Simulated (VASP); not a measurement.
BN:

```xyz
2
Lattice="0.0000 1.7458 1.7458 1.7458 0.0000 1.7458 1.7458 1.7458 0.0000" Properties=species:S:1:pos:R:3 pbc="T T T"
B     0.0000    0.0000    0.0000
N     1.7458    1.7458    1.7458
```

Base run:

- Program: VASP 6.6.1
- Functional: PBE
- Potentials or basis: VASP PAW PBE potentials, release 64 (B, N)
- Cutoff: 600 eV
- k mesh: 12 × 12 × 12
- Occupations: gaussian, width 0.01 eV
- Spin: no spin polarisation

Its results: band gap on the k mesh 1.20 eV, indirect (least direct gap 5.85 eV); pressure 3.6 GPa.

Problem. The run is repeated on the same cell with these changes: k mesh from 12 × 12 × 12 to 8 × 8 × 8. What comes out?

Solution. Band gap on the k mesh 1.33 eV, indirect (least direct gap 5.85 eV); pressure 3.6 GPa.

A k mesh can miss the band edges.

Time and hardware: of two timed runs behind this (PBE single point; inputs of 2 atoms), the shorter needed 2.6 s of wall time and the longer 5 s, on one MPI rank of Intel Xeon 6975P-C (Granite Rapids). The hosts were shared with other jobs.
